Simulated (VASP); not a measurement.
A run of VASP 6.6.1 is set up as follows.

INCAR

```
SYSTEM = InAs
PREC = Accurate ; ENCUT = 500
EDIFF = 1E-6 ; ISMEAR = 0
SIGMA = 0.1 ; LREAL = .FALSE.
LASPH = .TRUE. ; NELM = 120
ALGO = Normal ; ISIF = 2
LWAVE = .FALSE. ; LCHARG = .FALSE.
GGA = PE ; NBANDS = 16
GGA_COMPAT = .FALSE.
```

Contents of KPOINTS:

```
Automatic mesh
0
G
  12 12 12
  0 0 0
```

The input POSCAR:

```
InAs
1.0
    0.0000000000      3.0932651203      3.0932651203
    3.0932651203      0.0000000000      3.0932651203
    3.0932651203      3.0932651203      0.0000000000
In As
1 1
Direct
    0.0000000000      0.0000000000      0.0000000000
    0.2500000000      0.2500000000      0.2500000000
```

Potentials or basis: VASP PAW PBE potentials, release 64 (In_d, As).

Run with:

```bash
$ cat potpaw_PBE.64/In_d/POTCAR potpaw_PBE.64/As/POTCAR > POTCAR
$ mpirun -np 1 vasp_std > vasp.out
```

Question: Estimate the pressure.

Answer: 0.0 GPa.

Question: Estimate the band gap on the k mesh.

Answer: Zero (filled and empty bands touch).

Caveat: semilocal functionals underestimate gaps, and a narrow one can read as zero; spin-orbit coupling is left out, which moves the levels of the heavy elements.

Run time: the PBE single point behind this (2 atoms in its input) took 46 s (wall time) on one MPI rank of Intel Xeon (Emerald Rapids). The host was shared, so the time is rough.
